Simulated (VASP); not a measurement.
# Ge (Cmcm) in VASP: single point with LDA

Aim: the single point of Ge with LDA.

Program: VASP 6.6.1. These are calculated values, not measurements. Logs are shortened: lines on timing, memory, paths and dates and some standing lists are left out, and cuts for length are marked.

**1. The cell of the first run**

The structure is orthorhombic, space group Cmcm (No. 63). The conventional cell has a = 2.976 Å, b = 5.189 Å, c = 4.728 Å, α = 90.00°, β = 90.00°, γ = 90.00°. Within 3.9 Å of Ge (site symmetry m2m) lie 12 Ge at 2.92 to 2.99 Å.

This isn't the form of Ge at room conditions, which is diamond.

**2. Single point, LDA**

File INCAR:

```
SYSTEM = Ge
PREC = Accurate
ENCUT = 500
EDIFF = 1E-6
ISMEAR = -1
SIGMA = 0.1
LREAL = .False.
LASPH = .True.
NELM = 120
ALGO = Normal
ISIF = 2
LWAVE = .False.
LCHARG = .True.
LELF = .True.
LVHAR = .True.
NBANDS = 21
GGA_COMPAT = .False.
```

File KPOINTS:

```
Automatic mesh
0
Gamma
  13 13 7
  0 0 0
```

File POSCAR:

```
Ge
1.0
    2.9911060000      0.0000000000      0.0000000000
   -1.5105156329      2.5816772893      0.0000000000
    0.0000000000      0.0000000000      4.7275960000
Ge
2
Direct
    0.6665530000      0.3334470000      0.2500000000
    0.3334470000      0.6665530000      0.7500000000
```

Potentials or basis: VASP PAW LDA potentials, release 64 (Ge_d).

On the command line:

```bash
$ cat potpaw_LDA.64/Ge_d/POTCAR > POTCAR
$ mpirun -np 1 vasp_std > vasp.out
```

OUTCAR:

```text
SYSTEM = Ge
   PREC = Accurate
   ENCUT = 500
   EDIFF = 1E-6
   ISMEAR = -1
   LREAL = .False.
   LASPH = .True.
   NELM = 120
   ISIF = 2

 ion  position               nearest neighbor table
   1  0.667  0.333  0.250-
   2  0.333  0.667  0.750-

  LATTYP: Found a base centered orthorhombic cell.
 ALAT       =     2.9761057544
 B/A-ratio  =     1.7436809982
 C/A-ratio  =     1.5885174756

  Lattice vectors:

 A1 = (   2.9911060000,   0.0000000000,   0.0000000000)
 A2 = (  -1.5105156329,   2.5816772893,   0.0000000000)
 A3 = (   0.0000000000,   0.0000000000,   4.7275960000)

Analysis of symmetry for initial positions (statically):
=====================================================================
 Subroutine PRICEL returns:
 Original cell was already a primitive cell.

 Routine SETGRP: Setting up the symmetry group for a
 base centered orthorhombic supercell.

 Subroutine GETGRP returns: Found  8 space group operations
 (whereof  4 operations were pure point group operations)
 out of a pool of  8 trial point group operations.

The static configuration has the point symmetry C_2h.
 The point group associated with its full space group is D_2h.

Analysis of symmetry for dynamics (positions and initial velocities):
=====================================================================
 Subroutine PRICEL returns:
 Original cell was already a primitive cell.

 Routine SETGRP: Setting up the symmetry group for a
 base centered orthorhombic supercell.

 Subroutine GETGRP returns: Found  8 space group operations
 (whereof  4 operations were pure point group operations)
 out of a pool of  8 trial point group operations.

The dynamic configuration has the point symmetry C_2h.
 The point group associated with its full space group is D_2h.

 Subroutine INISYM returns: Found  8 space group operations
 (whereof  4 operations are pure point group operations),
 and found     1 'primitive' translations

----------------------------------------------------------------------------------------

                                     Primitive cell

  volume of cell :      36.5068

  direct lattice vectors                    reciprocal lattice vectors
     2.991106000  0.000000000  0.000000000     0.334324494  0.195610186  0.000000000
    -1.510515633  2.581677289  0.000000000     0.000000000  0.387345081  0.000000000
     0.000000000  0.000000000  4.727596000     0.000000000  0.000000000  0.211523997

  length of vectors
     2.991106000  2.991106000  4.727596000     0.387345081  0.387345081  0.211523997

  position of ions in fractional coordinates (direct lattice)
     0.666553000  0.333447000  0.250000000
     0.333447000  0.666553000  0.750000000

  ion indices of the primitive-cell ions
   primitive index   ion index
                 1           1
                 2           2

----------------------------------------------------------------------------------------

 KPOINTS: Automatic mesh

Automatic generation of k-mesh.
 Grid dimensions read from file:
 generate k-points for:   13   13    7

 Generating k-lattice:

  Cartesian coordinates                     Fractional coordinates (reciprocal lattice)
     0.025717269  0.015046937  0.000000000     0.076923077  0.000000000  0.000000000
     0.000000000  0.029795775  0.000000000     0.000000000  0.076923077  0.000000000
     0.000000000  0.000000000  0.030217714     0.000000000  0.000000000  0.142857143

  Length of vectors
     0.029795775  0.029795775  0.030217714

  Shift w.r.t. Gamma in fractional coordinates (k-lattice)
     0.000000000  0.000000000  0.000000000

 Subroutine IBZKPT returns following result:
 ===========================================

 Found    196 irreducible k-points:

 Following reciprocal coordinates:
            Coordinates               Weight
  0.000000  0.000000  0.000000      1.000000
  0.076923 -0.000000  0.000000      4.000000
  0.153846 -0.000000  0.000000      4.000000
  0.230769 -0.000000  0.000000      4.000000
  0.307692 -0.000000  0.000000      4.000000
  0.384615 -0.000000  0.000000      4.000000
[... 16 lines left out ...]
  0.384615  0.153846  0.000000      4.000000
  0.461538  0.153846  0.000000      4.000000
 [... further k-points ...]
   k-points           NKPTS =    196   k-points in BZ     NKDIM =    196   number of bands    NBANDS=     21
   number of dos      NEDOS =    301   number of ions     NIONS =      2
   total plane-waves  NPLWV =  20736
   dimension x,y,z NGX =    24 NGY =   24 NGZ =   36
   dimension x,y,z NGXF=    48 NGYF=   48 NGZF=   72
   ions per type =               2
   NGX,Y,Z   is equivalent  to a cutoff of  13.34, 13.34, 12.66 a.u.
   NGXF,Y,Z  is equivalent  to a cutoff of  26.68, 26.68, 25.32 a.u.
 SYSTEM =  Ge
   PREC   = accura    normal or accurate (medium, high low for compatibility)
   ISTART =      0    job   : 0-new  1-cont  2-samecut
   ICHARG =      2    charge: 1-file 2-atom 10-const
   ISPIN  =      1    spin polarized calculation?
   LNONCOLLINEAR =      F non collinear calculations
   LSORBIT =      F    spin-orbit coupling
   LASPH  =      T    aspherical Exc in radial PAW
   ENCUT  =  500.0 eV  36.75 Ry    6.06 a.u.   5.45  5.45  8.62*2*pi/ulx,y,z
   NELM   =    120;   NELMIN=  2; NELMDL= -5     # of ELM steps
   EDIFF  = 0.1E-05   stopping-criterion for ELM
   LREAL  =      F    real-space projection
   EDIFFG = 0.1E-04   stopping-criterion for IOM
   NSW    =      0    number of steps for IOM
   IBRION =     -1    ionic relax: 0-MD 1-quasi-New 2-CG
   NFREE  =      0    steps in history (QN), initial steepest desc. (CG)
   ISIF   =      2    stress and relaxation
   ISYM   =      2    0-nonsym 1-usesym 2-fastsym
   POTIM  = 0.5000    time-step for ionic-motion
   TEBEG  =    0.0;   TEEND  =   0.0 temperature during run
   PSTRESS=    0.0 pullay stress
   NELECT =      28.0000    total number of electrons
   NUPDOWN=      -1.0000    fix difference up-down
   EMIN   =  10.00;   EMAX   =-10.00  energy-range for DOS
   EFERMI =   0.00;   METHOD = LEGACY
   ISMEAR =    -1;   SIGMA  =   0.10  broadening in eV -4-tet -1-fermi 0-gaus
   EFERMI_NEDOS =   21; number of points for ismear=-14 and -15
   IALGO  =     38    algorithm
   IMIX   =      4    mixing-type and parameters
     AMIX     =   0.40;   BMIX     =  1.00
     AMIX_MAG =   1.60;   BMIX_MAG =  1.00
  volume/ion in A,a.u.               =      18.25       123.18
  Fermi-wavevector in a.u.,A,eV,Ry     =   1.498544  2.831837 30.553703  2.245634
  Thomas-Fermi vector in A             =   2.610289
   LORBIT       =      0    0 simple, 1 ext, 2 COOP (PROOUT), +10 PAW based schemes
   GGA     = CA    functional components
   LHFCALC =     F    Hartree Fock is set to
   AEXX    =    0.0000 exact exchange contribution
   IVDW    =     0    specifies the selected vdW correction
   LEPSILON=     F    determine dielectric tensor
   LRPA    =     F    only Hartree local field effects (RPA)
 non-spin polarized calculation
  energy-cutoff  :      500.00
  volume of cell :       36.51
 maximum number of plane-waves:       957
 NGX is ok and might be reduce to    24

 number of electron      28.0000012 magnetization

 Free energy of the ion-electron system (eV)
  ---------------------------------------------------
  ext. energy  EPLUGINS =         0.00000000
  ---------------------------------------------------
  free energy    TOTEN  =        -9.77959280 eV

  energy without entropy =       -9.74946140  energy(sigma->0) =       -9.76452710

 E-fermi :   6.9087     XC(G=0): -11.7455

 val. band max:        6.9056148321   @ k =  -0.3846   0.1538   0.1429
 cond. band min:       6.9198478026   @ k =   0.3077   0.1538   0.2857
 fundamental gap:      0.0142329705
 Fermi energy:         6.9086506234

 k-point     1 :       0.0000    0.0000    0.0000
  band No.  band energies     occupation
      1     -17.9532      2.00000
      2     -17.9412      2.00000
      3     -17.9410      2.00000
      4     -17.9372      2.00000
      5     -17.9318      2.00000
      6     -17.9285      2.00000
[... 13 lines left out ...]
     20      19.8042      0.00000
     21      20.9809      0.00000

 k-point     2 :       0.0769   -0.0000    0.0000
  band No.  band energies     occupation
      1     -17.9533      2.00000
      2     -17.9458      2.00000
      3     -17.9351      2.00000
      4     -17.9308      2.00000
      5     -17.9280      2.00000
      6     -17.9251      2.00000
[... 13 lines left out ...]
     20      19.5350      0.00000
     21      21.0166      0.00000

 k-point     3 :       0.1538   -0.0000    0.0000
  band No.  band energies     occupation
      1     -17.9620      2.00000
      2     -17.9421      2.00000
      3     -17.9288      2.00000
      4     -17.9281      2.00000
      5     -17.9265      2.00000
      6     -17.9206      2.00000
[... 13 lines left out ...]
     20      20.4819      0.00000
     21      20.8728      0.00000

 k-point     4 :       0.2308   -0.0000    0.0000
  band No.  band energies     occupation
      1     -17.9748      2.00000
      2     -17.9390      2.00000
      3     -17.9379      2.00000
      4     -17.9356      2.00000
      5     -17.9206      2.00000
      6     -17.9007      2.00000
[... 13 lines left out ...]
     20      19.3942      0.00000
     21      20.7775      0.00000

 k-point     5 :       0.3077   -0.0000    0.0000
  band No.  band energies     occupation
      1     -17.9873      2.00000
      2     -17.9510      2.00000
      3     -17.9430      2.00000
      4     -17.9387      2.00000
      5     -17.9101      2.00000
      6     -17.8809      2.00000
[... 13 lines left out ...]
     20      18.7234      0.00000
     21      20.2417      0.00000
[... 382 lines left out ...]
     20      17.7634      0.00000
     21      20.8066      0.00000

 k-point    22 :       0.3077    0.1538    0.0000
  band No.  band energies     occupation
      1     -17.9759      2.00000
      2     -17.9725      2.00000
      3     -17.9399      2.00000
      4     -17.9346      2.00000
      5     -17.9027      2.00000
      6     -17.8928      2.00000
[... 13 lines left out ...]
     20      17.3042      0.00000
     21      22.5103      0.00000

 k-point    23 :       0.3846    0.1538    0.0000
  band No.  band energies     occupation
      1     -17.9805      2.00000
      2     -17.9789      2.00000
      3     -17.9398      2.00000
      4     -17.9293      2.00000
      5     -17.8982      2.00000
      6     -17.8962      2.00000
[... 13 lines left out ...]
     20      17.0772      0.00000
     21      22.8519      0.00000

 k-point    24 :       0.4615    0.1538    0.0000
  band No.  band energies     occupation
      1     -17.9804      2.00000
      2     -17.9788      2.00000
      3     -17.9395      2.00000
      4     -17.9290      2.00000
      5     -17.8982      2.00000
      6     -17.8958      2.00000
[... 13 lines left out ...]
     20      17.0969      0.00000
     21      22.8820      0.00000

 [... further k-points ...]

------------------------ aborting loop because EDIFF is reached ----------------------------------------

  FORCE on cell =-STRESS in cart. coord.  units (eV):
  Direction    XX          YY          ZZ          XY          YZ          ZX
  --------------------------------------------------------------------------------------
  -------------------------------------------------------------------------------------
  Total       -0.2408982     -0.2270875     -0.3973087      0.0118022     -0.0000000     -0.0000000
  in kB      -10.5723128     -9.9662006    -17.4367100      0.5179643     -0.0000000     -0.0000000
  external PRESSURE =     -12.6584078 kB  Pullay stress =       0.0000000 kB

 VOLUME and BASIS-vectors are now :
 -----------------------------------------------------------------------------
  energy-cutoff  :      500.00
  volume of cell :       36.51
      direct lattice vectors                 reciprocal lattice vectors
     2.991106000  0.000000000  0.000000000     0.334324494  0.195610186  0.000000000
    -1.510515633  2.581677289  0.000000000     0.000000000  0.387345081  0.000000000
     0.000000000  0.000000000  4.727596000     0.000000000  0.000000000  0.211523997

 POSITION                                       TOTAL-FORCE (eV/Angst)
 -----------------------------------------------------------------------------------
      1.49005      0.86085      1.18190        -0.001565      0.000897     -0.000000
     -0.00946      1.72082      3.54570         0.001565     -0.000897      0.000000
 -----------------------------------------------------------------------------------
    total drift:                               -0.000000     -0.000000     -0.000000

  FREE ENERGIE OF THE ION-ELECTRON SYSTEM (eV)
  ---------------------------------------------------
  free  energy   TOTEN  =        -9.7795928047 eV

  energy  without entropy=       -9.7494613989  energy(sigma->0) =       -9.76452710
```

It took 64 s on 1 thread of Intel Xeon (Emerald Rapids), shared host; peak memory 0.22 GiB.

What came out:

```yaml
Free_energy: -9.7796 eV
Pressure: -1.3 GPa
Band_gap_on_the_k_mesh: zero (bands 14 and 15 overlap by 9.05 eV)
```

Stress tensor (GPa, compression positive):
```
-1.06  0.05  0.00
 0.05 -1.00  0.00
 0.00  0.00 -1.74
```

Levels at points of the mesh, in eV from the Fermi level:
| k point | band 11 | band 12 | band 13 | band 14 | band 15 | band 16 | band 17 | band 18 |
| --- | --- | --- | --- | --- | --- | --- | --- | --- |
| (0.00, 0.00, 0.00) | -13.49 | -7.65 | -5.62 | 6.39 | 6.50 | 8.47 | 8.58 | 9.83 |
